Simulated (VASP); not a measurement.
## CuNi6S16: single point with PBEsol

CuNi6S16:

```xyz
23
Lattice="-3.9353 -2.2717 6.3360 3.9353 -2.2715 6.3361 0.0002 4.5444 6.3365" Properties=species:S:1:pos:R:3 pbc="T T T"
Cu   -0.0002   -0.0021    9.5042
Ni   -0.0004   -2.2743    6.3362
Ni    3.9351   -0.0019    9.5045
Ni    1.9674    1.1337    6.3363
Ni    1.9671   -3.4098    9.5042
Ni    1.9675   -1.1378   12.6726
Ni   -1.9682    1.1343   15.8406
S    -0.0006   -0.0023    3.6937
S     0.0000   -0.0017   13.2351
S    -0.8949   -2.7267   11.4243
S    -0.8424    1.8189    8.2230
S     2.8067    0.5857   11.4247
S    -1.1566   -1.6423    8.2229
S    -1.9128    2.1351   11.4248
S     1.9981   -0.1833    8.2228
S    -0.0004   -0.0024    5.7743
S    -0.0001   -0.0016   15.3156
S     0.8418   -1.8230   10.7858
S     0.8943    2.7225    7.5842
S     1.1557    1.6380   10.7861
S    -2.8074   -0.5896    7.5842
S    -1.9985    0.1793   10.7861
S     1.9125   -2.1392    7.5839
```

```
Program                : VASP 6.6.1
Task                   : single point
Functional             : PBEsol
Potentials or basis    : VASP PAW PBE potentials, release 64 (Cu, Ni, S)
Cutoff                 : 600 eV
k mesh                 : 2 × 2 × 2, shifted
Occupations            : gaussian, width 0.1 eV
Spin                   : no spin polarisation
Dipole correction      : no
Further INCAR settings : ALGO = Normal; EDIFF = 1e-06; NBANDS = 100; ISYM = 0
```

```yaml
Pressure: 0.0 GPa
Largest_force: 0.115 eV/Å
Band_gap_on_the_k_mesh: zero (an odd number of electrons rules out a gap without spin polarisation)
```

Forces on the atoms (eV/Å):
```
Cu  -0.001  0.000  0.001
Ni   0.000  0.000  0.000
Ni  -0.001  0.000  0.000
Ni   0.000  0.000  0.001
Ni   0.001 -0.001  0.000
Ni  -0.001  0.000 -0.001
Ni   0.001  0.000  0.000
S    0.001 -0.001  0.105
S   -0.001  0.000  0.102
S    0.099  0.041 -0.029
S    0.092  0.056 -0.039
S   -0.085  0.067 -0.030
S   -0.094  0.053 -0.040
S   -0.013 -0.107 -0.029
S    0.002 -0.108 -0.039
S    0.000  0.000 -0.105
S   -0.001  0.000 -0.106
S   -0.091 -0.056  0.039
S   -0.100 -0.040  0.031
S    0.095 -0.052  0.039
S    0.086 -0.068  0.030
S   -0.003  0.107  0.038
S    0.012  0.108  0.030
```

Levels at points of the mesh, in eV from the Fermi level:
| k point | band 79 | band 80 | band 81 | band 82 | band 83 | band 84 | band 85 | band 86 | band 87 | band 88 |
| --- | --- | --- | --- | --- | --- | --- | --- | --- | --- | --- |
| (0.25, 0.25, 0.25) | -0.93 | -0.93 | -0.79 | -0.43 | -0.16 | -0.16 | 0.22 | 0.22 | 0.64 | 0.78 |

Wall time 5.2 min on 1 thread of Intel(R) Xeon(R) 6975P-C (Granite Rapids), with other jobs on the host, peak memory 0.63 GiB.

Caveat: the k points lie up to 0.49 Å⁻¹ apart, too coarse for converged energies and pressures of a metal; the PAW data sets were made with another functional, which shifts forces and pressure a little; the run has no spin polarisation. Spin polarisation is off, so any magnetic state and its effect on volume and gap are missing.
